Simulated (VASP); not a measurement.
KRbF2, 4 atoms in the cell. It takes space group R-3m (No. 166, trigonal). Conventional cell: a = 3.905 Å, b = 3.905 Å, c = 19.175 Å, α = 90.00°, β = 90.00°, γ = 120.00°. K (site symmetry -3m) has 6 F at 2.72 Å within 3.6 Å. Rb (site symmetry -3m) has 6 F at 2.81 Å within 3.7 Å. Within 3.6 Å of F (site symmetry 3m) lie 3 K at 2.72 Å and 3 Rb at 2.81 Å. 

* Program: VASP 6.6.1
* Task: single point
* Functional: PBE
* Potentials or basis: VASP PAW PBE potentials, release 64 (K_sv, Rb_sv, F)
* Cutoff: 520 eV
* k mesh: 6 × 6 × 6
* Occupations: gaussian, width 0.01 eV
* Spin: no spin polarisation
* Dipole correction: no
* Further INCAR settings: ALGO = Normal; EDIFF = 1e-07; NBANDS = 24

Potentials or basis: VASP PAW PBE potentials, release 64 (K_sv, Rb_sv, F).

Run with:

```console
$ cat potpaw_PBE.64/K_sv/POTCAR potpaw_PBE.64/Rb_sv/POTCAR potpaw_PBE.64/F/POTCAR > POTCAR
$ mpirun -np 1 vasp_std > vasp.out
```

Hardware: 1 thread of Intel(R) Xeon(R) Platinum 8488C (Sapphire Rapids), with other jobs on the host.

Q: Estimate the wall time of this run.

A: Wall time 3.9 min on 1 thread of Intel(R) Xeon(R) Platinum 8488C (Sapphire Rapids), with other jobs on the host, peak memory 0.36 GiB. Counts: scf iterations 16, k points 32.
